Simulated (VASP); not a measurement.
Wanted: the native input for a VASP 6.6.1 run.

```
Task                   : electric field gradients
Functional             : PBEsol
Potentials or basis    : VASP PAW PBE potentials, release 64 (Ti_sv, B)
Cutoff                 : 420 eV
k mesh                 : 14 × 14 × 11
Occupations            : fermi-dirac, width 0.03 eV
Spin                   : no spin polarisation
Dipole correction      : no
Further INCAR settings : ALGO = Normal; EDIFF = 1e-08; NBANDS = 16
```

The structure of TiB2 lies in POSCAR:

```
TiB2
1.0
    3.0291982016      0.0000000000      0.0000000000
   -1.5145991008      2.6233625957      0.0000000000
    0.0000000000      0.0000000000      3.2606840000
Ti B
1 2
Direct
    0.0000000000      0.0000000000      0.0000000000
    0.3333333333      0.6666666667      0.5000000000
    0.6666666667      0.3333333333      0.5000000000
```

This cell differs from its parent crystal: zz strain of +1 %.

The input as run:

INCAR

```
SYSTEM = TiB2
PREC = Accurate
ENCUT = 420
EDIFF = 1E-8
ISMEAR = -1
SIGMA = 0.03
LREAL = .FALSE.
LASPH = .TRUE.
NELM = 120
ALGO = Normal
ISIF = 2
LWAVE = .FALSE.
LCHARG = .FALSE.
GGA = PS
LEFG = .TRUE.
NBANDS = 16
GGA_COMPAT = .FALSE.
```

KPOINTS

```
regular mesh
0
G
  14 14 11
  0 0 0
```

Potentials or basis: VASP PAW PBE potentials, release 64 (Ti_sv, B).

The run is started by

```bash
$ cat potpaw_PBE.64/Ti_sv/POTCAR potpaw_PBE.64/B/POTCAR > POTCAR
$ mpirun -np 1 vasp_std > vasp.out
```

Results of the run:

```
Pressure                                : -7.0 GPa
Band gap on the k mesh                  : zero (bands 9 and 10 overlap by 0.57 eV)
Largest electric field gradient by atom : Ti +19.8; B +5.1 V/Å²
```

Caveat: the cell differs from its parent crystal (zz strain of +1 %); the stress differs along the axes, from -11 to -5 GPa; without QUAD_EFG the Cq values of the log hold for a quadrupole moment of 1 mb, not for the nuclei; the PAW data sets were made with another functional, which shifts forces and pressure a little.

It took 74 s on 1 thread of Intel Xeon 8481C (shared host), peak memory 0.16 GiB.
